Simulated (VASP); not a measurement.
# Mn (P6_3/mmc) in VASP: notebook

Mn is run at these levels: PBEsol; tasks: single point.

Program: VASP 6.6.1. These are calculated values, not measurements. Logs are shortened: lines on timing, memory, paths and dates and some standing lists are left out, and cuts for length are marked.

### 1 The cell of the first run

Symmetry: P6_3/mmc, No. 194, hexagonal system. Conventional cell: a = 2.409 Å, b = 2.409 Å, c = 3.905 Å, α = 90.00°, β = 90.00°, γ = 120.00°. Within 3.2 Å of Mn (site symmetry -6m2) lie 12 Mn at 2.40 to 2.41 Å.

### 2 Single point, PBEsol (strain -0.030 along x and y, -0.030 along z)

Input file INCAR:

```
  PREC = Accurate
  ENCUT = 520
  EDIFF = 1E-6
  ISMEAR = 0
  SIGMA = 0.15
  LREAL = F
  LASPH = T
  NELM = 60
  ALGO = Normal
  ISIF = 2
  LWAVE = F
  LCHARG = F
  GGA = PS
  NBANDS = 20
```

Input file KPOINTS:

```
regular mesh
0
Gamma
  21 21 12
```

Input file POSCAR:

```
Mn
1.0
    2.4091363974      0.0000000000      0.0000000000
   -1.2045681987      2.0863733214      0.0000000000
    0.0000000000      0.0000000000      3.9054091500
Mn
2
Direct
    0.6666666667      0.3333333333      0.7500000000
    0.3333333333      0.6666666667      0.2500000000
```

Potentials or basis: VASP PAW PBE potentials, release 64 (Mn_pv).

On the command line:

```
$ cat potpaw_PBE.64/Mn_pv/POTCAR > POTCAR
$ mpirun -np 1 vasp_std > vasp.out
```

OUTCAR:

```text
PREC = Accurate
   ENCUT = 520
   EDIFF = 1E-6
   ISMEAR = 0
   LREAL = F
   LASPH = T
   NELM = 60
   ISIF = 2
   GGA = PS

 ion  position               nearest neighbor table
   1  0.667  0.333  0.750-   2 2.40   2 2.40   2 2.40   2 2.40   2 2.40   2 2.40
   2  0.333  0.667  0.250-   1 2.40   1 2.40   1 2.40   1 2.40   1 2.40   1 2.40

  LATTYP: Found a hexagonal cell.
 ALAT       =     2.4091363974
 C/A-ratio  =     1.6210826229

  Lattice vectors:

 A1 = (   2.4091363974,   0.0000000000,   0.0000000000)
 A2 = (  -1.2045681987,   2.0863733214,   0.0000000000)
 A3 = (   0.0000000000,   0.0000000000,   3.9054091500)

Analysis of symmetry for initial positions (statically):
=====================================================================
 Subroutine PRICEL returns:
 Original cell was already a primitive cell.

 Routine SETGRP: Setting up the symmetry group for a
 hexagonal supercell.

 Subroutine GETGRP returns: Found 24 space group operations
 (whereof 12 operations were pure point group operations)
 out of a pool of 24 trial point group operations.

The static configuration has the point symmetry D_3d.
 The point group associated with its full space group is D_6h.

Analysis of symmetry for dynamics (positions and initial velocities):
=====================================================================
 Subroutine PRICEL returns:
 Original cell was already a primitive cell.

 Routine SETGRP: Setting up the symmetry group for a
 hexagonal supercell.

 Subroutine GETGRP returns: Found 24 space group operations
 (whereof 12 operations were pure point group operations)
 out of a pool of 24 trial point group operations.

The dynamic configuration has the point symmetry D_3d.
 The point group associated with its full space group is D_6h.

 Subroutine INISYM returns: Found 24 space group operations
 (whereof 12 operations are pure point group operations),
 and found     1 'primitive' translations

----------------------------------------------------------------------------------------

                                     Primitive cell

  volume of cell :      19.6300

  direct lattice vectors                    reciprocal lattice vectors
[... 80 lines left out ...]
   ICHARG =      2    charge: 1-file 2-atom 10-const
   ISPIN  =      1    spin polarized calculation?
   LNONCOLLINEAR =      F non collinear calculations
   LSORBIT =      F    spin-orbit coupling
   LASPH  =      T    aspherical Exc in radial PAW
   ENCUT  =  520.0 eV  38.22 Ry    6.18 a.u.   4.48  4.48  7.26*2*pi/ulx,y,z
   NELM   =     60;   NELMIN=  2; NELMDL= -5     # of ELM steps
   EDIFF  = 0.1E-05   stopping-criterion for ELM
   LREAL  =      F    real-space projection
   EDIFFG = 0.1E-04   stopping-criterion for IOM
   NSW    =      0    number of steps for IOM
   IBRION =     -1    ionic relax: 0-MD 1-quasi-New 2-CG
   NFREE  =      0    steps in history (QN), initial steepest desc. (CG)
   ISIF   =      2    stress and relaxation
   ISYM   =      2    0-nonsym 1-usesym 2-fastsym
   POTIM  = 0.5000    time-step for ionic-motion
   TEBEG  =    0.0;   TEEND  =   0.0 temperature during run
   PSTRESS=    0.0 pullay stress
   NELECT =      26.0000    total number of electrons
   NUPDOWN=      -1.0000    fix difference up-down
   EMIN   =  10.00;   EMAX   =-10.00  energy-range for DOS
   EFERMI =   0.00;   METHOD = LEGACY
   ISMEAR =     0;   SIGMA  =   0.15  broadening in eV -4-tet -1-fermi 0-gaus
   EFERMI_NEDOS =   21; number of points for ismear=-14 and -15
   IALGO  =     38    algorithm
   IMIX   =      4    mixing-type and parameters
     AMIX     =   0.40;   BMIX     =  1.00
     AMIX_MAG =   1.60;   BMIX_MAG =  1.00
  volume/ion in A,a.u.               =       9.81        66.23
  Fermi-wavevector in a.u.,A,eV,Ry     =   1.797874  3.397490 43.978813  3.232352
  Thomas-Fermi vector in A             =   2.859128
   LORBIT       =      0    0 simple, 1 ext, 2 COOP (PROOUT), +10 PAW based schemes
   GGA     = PS    functional components
   LHFCALC =     F    Hartree Fock is set to
   AEXX    =    0.0000 exact exchange contribution
   IVDW    =     0    specifies the selected vdW correction
   LEPSILON=     F    determine dielectric tensor
   LRPA    =     F    only Hartree local field effects (RPA)
 non-spin polarized calculation
 Gauss-broadening in eV      SIGMA  =   0.15
  energy-cutoff  :      520.00
  volume of cell :       19.63
 maximum number of plane-waves:       549
 NGX is ok and might be reduce to    18
   NGX =  9   NGY =  9   NGZ = 15

 number of electron      25.9999990 magnetization

 Free energy of the ion-electron system (eV)
  ---------------------------------------------------
  ext. energy  EPLUGINS =         0.00000000
  ---------------------------------------------------
  free energy    TOTEN  =       -19.37704017 eV

  energy without entropy =      -19.34931717  energy(sigma->0) =      -19.36317867

 E-fermi :  11.5293     XC(G=0): -14.7504

 val. band max:       11.5254577235   @ k =   0.2857   0.2857   0.5000
 cond. band min:      11.5380645368   @ k =   0.3333   0.3333   0.5000
 fundamental gap:      0.0126068133
 Fermi energy:        11.5292890697

 k-point     1 :       0.0000    0.0000    0.0000
  band No.  band energies     occupation
      1     -36.7656      2.00000
      2     -35.8647      2.00000
      3     -35.8647      2.00000
      4     -35.7274      2.00000
      5     -35.7274      2.00000
      6     -35.7192      2.00000
[... 541 lines left out ...]
     19      21.9150      0.00000
     20      27.8027      0.00000

 [... further k-points ...]

------------------------ aborting loop because EDIFF is reached ----------------------------------------

  FORCE on cell =-STRESS in cart. coord.  units (eV):
  Direction    XX          YY          ZZ          XY          YZ          ZX
  --------------------------------------------------------------------------------------
  -------------------------------------------------------------------------------------
  Total        2.1867483      2.1867483      2.0191949      0.0000000      0.0000000      0.0000000
  in kB      178.4799505    178.4799506    164.8044263      0.0000000      0.0000000      0.0000000
  external PRESSURE =     173.9214424 kB  Pullay stress =       0.0000000 kB

 VOLUME and BASIS-vectors are now :
 -----------------------------------------------------------------------------
  energy-cutoff  :      520.00
  volume of cell :       19.63
      direct lattice vectors                 reciprocal lattice vectors
     2.409136397  0.000000000  0.000000000     0.415086502  0.239650304  0.000000000
    -1.204568199  2.086373321  0.000000000     0.000000000  0.479300607  0.000000000
     0.000000000  0.000000000  3.905409150     0.000000000  0.000000000  0.256055118

 POSITION                                       TOTAL-FORCE (eV/Angst)
 -----------------------------------------------------------------------------------
      1.20457      0.69546      2.92906        -0.000000     -0.000000      0.000000
     -0.00000      1.39092      0.97635         0.000000      0.000000      0.000000
 -----------------------------------------------------------------------------------
    total drift:                               -0.000000      0.000000     -0.000000

  FREE ENERGIE OF THE ION-ELECTRON SYSTEM (eV)
  ---------------------------------------------------
  free  energy   TOTEN  =       -19.3770401723 eV

  energy  without entropy=      -19.3493171683  energy(sigma->0) =      -19.36317867
```

OSZICAR:

```text
N       E                     dE             d eps       ncg     rms          rms(c)
DAV:   1     0.241766332492E+03    0.24177E+03   -0.15629E+04 13632   0.187E+03
DAV:   2    -0.138236294653E+02   -0.25559E+03   -0.24737E+03 13484   0.460E+02
DAV:   3    -0.228482237232E+02   -0.90246E+01   -0.89550E+01 14428   0.102E+02
DAV:   4    -0.229337471412E+02   -0.85523E-01   -0.85516E-01 14480   0.982E+00
DAV:   5    -0.229353596291E+02   -0.16125E-02   -0.16125E-02 14596   0.137E+00    0.220E+01
DAV:   6    -0.194784096547E+02    0.34569E+01   -0.15030E+01 14052   0.527E+01    0.235E+00
DAV:   7    -0.194036514627E+02    0.74758E-01   -0.42276E-01 14136   0.868E+00    0.103E+00
DAV:   8    -0.193774091215E+02    0.26242E-01   -0.65602E-03 14712   0.104E+00    0.192E-01
DAV:   9    -0.193770383797E+02    0.37074E-03   -0.12436E-03 14240   0.430E-01    0.353E-02
DAV:  10    -0.193770390169E+02   -0.63722E-06   -0.18029E-05 14684   0.499E-02    0.680E-03
DAV:  11    -0.193770407154E+02   -0.16985E-05   -0.31162E-06 13204   0.239E-02    0.232E-03
DAV:  12    -0.193770401723E+02    0.54318E-06   -0.81742E-08  7024   0.377E-03
   1 F= -.19377040E+02 E0= -.19363179E+02  d E =-.277230E-01
```

Wall time 38 s (1 thread of Intel Xeon 6975P-C (Granite Rapids), shared host); peak memory 0.21 GiB.

What came out:

```
Free energy            : -19.3770 eV
Pressure               : 17.4 GPa
Band gap on the k mesh : zero (band 13 reaches 12.64 eV, above the bottom of band 14 at 10.35 eV)
```

Caveat: the cell differs from its parent crystal (strain -0.030 along x and y, -0.030 along z); the PAW data sets were made with another functional, which shifts forces and pressure a little; the run has no spin polarisation.

### 3 Single point, PBEsol (strain -0.030 along x and y, -0.015 along z)

Input file INCAR:

```
SYSTEM = Mn
PREC = Accurate ; ENCUT = 520
EDIFF = 1E-6 ; ISMEAR = 0
SIGMA = 0.15 ; LREAL = .FALSE.
LASPH = .TRUE. ; NELM = 80
ALGO = Fast ; ISIF = 2
LWAVE = .FALSE. ; LCHARG = .TRUE.
GGA = PS ; LELF = .TRUE.
LVHAR = .TRUE. ; NBANDS = 20
```

Input file KPOINTS:

```
regular mesh
0
G
  21 21 12
  0 0 0
```

Changes to POSCAR since step 2:

```diff
@@ -4,3 +4,3 @@
    -1.2045681987      2.0863733214      0.0000000000
-    0.0000000000      0.0000000000      3.9054091500
+    0.0000000000      0.0000000000      3.9658020750
 Mn
```

Potentials or basis: VASP PAW PBE potentials, release 64 (Mn_pv).

On the command line:

```
$ cat potpaw_PBE.64/Mn_pv/POTCAR > POTCAR
$ mpirun -np 1 vasp_std > vasp.out
```

Run time: 1.8 min. Hardware: 1 thread of Intel Xeon Platinum 8375C at 2.90GHz (Ice Lake), shared host; peak memory 0.21 GiB.

Results (log left out):

```
Free energy            : -19.3988 eV
Pressure               : 11.8 GPa
Band gap on the k mesh : zero (band 13 reaches 12.39 eV, above the bottom of band 14 at 10.19 eV)
```

Stress tensor (GPa, compression positive):
```
14.43  0.00  0.00
 0.00 14.43  0.00
 0.00  0.00  6.48
```

Levels at points of the mesh, in eV from the Fermi level:
```csv
k point,band 11,band 12,band 13,band 14,band 15,band 16
"(0.00, 0.00, 0.00)",-1.06,-0.56,-0.56,0.12,0.12,0.62
"(0.00, 0.00, 0.50)",-1.12,-1.12,-1.12,-1.12,1.30,1.30
```

Caveat: the cell differs from its parent crystal (strain -0.030 along x and y, -0.015 along z); the PAW data sets were made with another functional, which shifts forces and pressure a little; the run has no spin polarisation.

### 4 Single point, PBEsol (strain -0.030 along x and y, +0.000 along z)

Input file INCAR:

```
PREC = Accurate
ENCUT = 520
EDIFF = 1E-7
ISMEAR = 0
SIGMA = 0.15
LREAL = False
LASPH = True
NELM = 60
ALGO = Fast
ISIF = 2
LWAVE = False
LCHARG = True
GGA = PS
LELF = True
LVHAR = True
NBANDS = 20
```

Input file KPOINTS:

```
Automatic mesh
0
Gamma
  21 21 12
```

Changes to POSCAR since step 3:

```diff
@@ -4,3 +4,3 @@
    -1.2045681987      2.0863733214      0.0000000000
-    0.0000000000      0.0000000000      3.9658020750
+    0.0000000000      0.0000000000      4.0261950000
 Mn
```

On the command line:

```
$ cat potpaw_PBE.64/Mn_pv/POTCAR > POTCAR
$ mpirun -np 1 vasp_std > vasp.out
```

It took 2.1 min on 1 thread of Intel Xeon Platinum 8375C at 2.90GHz (Ice Lake), shared host; peak memory 0.21 GiB.

Results (log left out):

- Free energy: -19.4025 eV
- Pressure: 7.0 GPa
- Band gap on the k mesh: zero (band 13 reaches 12.15 eV, above the bottom of band 14 at 10.02 eV)

Stress tensor (GPa, compression positive):
```
11.63  0.00  0.00
 0.00 11.63  0.00
 0.00  0.00 -2.39
```

Levels at points of the mesh, in eV from the Fermi level:
```tsv
k point	band 9	band 10	band 11	band 12	band 13	band 14	band 15	band 16	band 17	band 18
(0.00, 0.00, 0.00)	-1.34	-1.04	-1.04	-0.58	-0.58	0.18	0.18	0.39	1.71	1.71
(0.00, 0.00, 0.50)	-1.86	-1.86	-1.08	-1.08	-1.08	-1.08	1.26	1.26	1.26	1.26
```

Caveat: the cell differs from its parent crystal (strain -0.030 along x and y, +0.000 along z); the PAW data sets were made with another functional, which shifts forces and pressure a little; the run has no spin polarisation. Spin polarisation is off, so any magnetic state and its effect on volume and gap are missing.

### 5 Single point, PBEsol (strain -0.015 along x and y, -0.030 along z)

Input file INCAR:

```
SYSTEM = Mn
ALGO = Fast
EDIFF = 1E-6
ENCUT = 520
GGA = PS
ISIF = 2
ISMEAR = 0
LASPH = .True.
LCHARG = .False.
LREAL = .False.
LWAVE = .False.
NBANDS = 20
NELM = 100
PREC = Accurate
SIGMA = 0.15
```

Input file KPOINTS:

```
k-points
0
Gamma
  21 21 12
  0 0 0
```

Input file POSCAR:

```
Mn
1.0
    2.4463910840      0.0000000000      0.0000000000
   -1.2231955420      2.1186368263      0.0000000000
    0.0000000000      0.0000000000      3.9054091500
Mn
2
Direct
    0.6666666667      0.3333333333      0.7500000000
    0.3333333333      0.6666666667      0.2500000000
```

On the command line:

```
$ cat potpaw_PBE.64/Mn_pv/POTCAR > POTCAR
$ mpirun -np 1 vasp_std > vasp.out
```

Wall time 2 min (1 thread of Intel Xeon Platinum 8375C at 2.90GHz (Ice Lake), shared host); peak memory 0.21 GiB.

The run converged. Its results:

| Item | Value |
| --- | --- |
| Free energy | -19.4196 eV |
| Pressure | 6.3 GPa |
| Band gap on the k mesh | zero (band 13 reaches 12.13 eV, above the bottom of band 14 at 9.90 eV) |

Stress tensor (GPa, compression positive):
```
4.70 0.00 0.00
0.00 4.70 0.00
0.00 0.00 9.54
```

Levels at points of the mesh, in eV from the Fermi level:
```
           k point  band 9  band 10  band 11  band 12  band 13  band 14  band 15  band 16  band 17  band 18
(0.00, 0.00, 0.00)   -1.05    -1.05    -0.94    -0.50    -0.50    -0.01    -0.01     1.02     1.77     1.77
(0.00, 0.00, 0.50)   -1.57    -1.57    -1.16    -1.16    -1.16    -1.16     1.32     1.32     1.32     1.32
```

Caveat: the cell differs from its parent crystal (strain -0.015 along x and y, -0.030 along z); the PAW data sets were made with another functional, which shifts forces and pressure a little; the run has no spin polarisation.

### 6 Single point, PBEsol (strain -0.030 along x and y, +0.015 along z)

Input file INCAR:

```
  PREC = Accurate
  ENCUT = 520
  EDIFF = 1E-7
  ISMEAR = 0
  SIGMA = 0.15
  LREAL = F
  LASPH = T
  NELM = 60
  ALGO = Fast
  ISIF = 2
  LWAVE = F
  LCHARG = F
  GGA = PS
  NBANDS = 20
```

Input file KPOINTS:

```
regular mesh
0
Gamma
  21 21 12
```

Input file POSCAR:

```
Mn
1.0
    2.4091363974      0.0000000000      0.0000000000
   -1.2045681987      2.0863733214      0.0000000000
    0.0000000000      0.0000000000      4.0865879250
Mn
2
Direct
    0.6666666667      0.3333333333      0.7500000000
    0.3333333333      0.6666666667      0.2500000000
```

Potentials or basis: VASP PAW PBE potentials, release 64 (Mn_pv).

On the command line:

```
$ cat potpaw_PBE.64/Mn_pv/POTCAR > POTCAR
$ mpirun -np 1 vasp_std > vasp.out
```

Run time: 2.3 min. Hardware: 1 thread of Intel Xeon Platinum 8375C at 2.90GHz (Ice Lake), shared host; peak memory 0.21 GiB.

The run converged. Its results:

```yaml
Free_energy: -19.3896 eV
Pressure: 2.1 GPa
Band_gap_on_the_k_mesh: zero (band 13 reaches 11.91 eV, above the bottom of band 14 at 9.86 eV)
```

Stress tensor (GPa, compression positive):
```
  8.72   0.00   0.00
  0.00   8.72   0.00
  0.00   0.00 -11.01
```

Levels at points of the mesh, in eV from the Fermi level:
```tsv
k point	band 11	band 12	band 13	band 14	band 15	band 16
(0.00, 0.00, 0.00)	-1.01	-0.59	-0.59	0.17	0.24	0.24
(0.00, 0.00, 0.50)	-1.04	-1.04	-1.04	-1.04	1.22	1.22
```

Caveat: the cell differs from its parent crystal (strain -0.030 along x and y, +0.015 along z); the PAW data sets were made with another functional, which shifts forces and pressure a little; the run has no spin polarisation.

### 7 Summary

```tsv
cell	gap on the mesh (eV)	pressure (GPa)
a = 2.409, b = 2.409, c = 3.905 Å, angles 90.0, 90.0, 120.0°, 2 atoms	none	17.4
a = 2.409, b = 2.409, c = 3.966 Å, angles 90.0, 90.0, 120.0°, 2 atoms	none	11.8
a = 2.409, b = 2.409, c = 4.026 Å, angles 90.0, 90.0, 120.0°, 2 atoms	none	7.0
a = 2.446, b = 2.446, c = 3.905 Å, angles 90.0, 90.0, 120.0°, 2 atoms	none	6.3
a = 2.409, b = 2.409, c = 4.087 Å, angles 90.0, 90.0, 120.0°, 2 atoms	none	2.1
```

Alike in all rows: task single point; level PBEsol; potentials or basis VASP PAW PBE potentials, release 64 (Mn_pv); no spin polarisation; k mesh 21 × 21 × 12; cutoff (eV) 520; smearing gaussian 0.15 eV.

Caveats: the PAW data sets were made with another functional, which shifts forces and pressure a little; the run has no spin polarisation.

Total energies depend on the potentials used, so only differences within one code and one set of settings carry meaning.
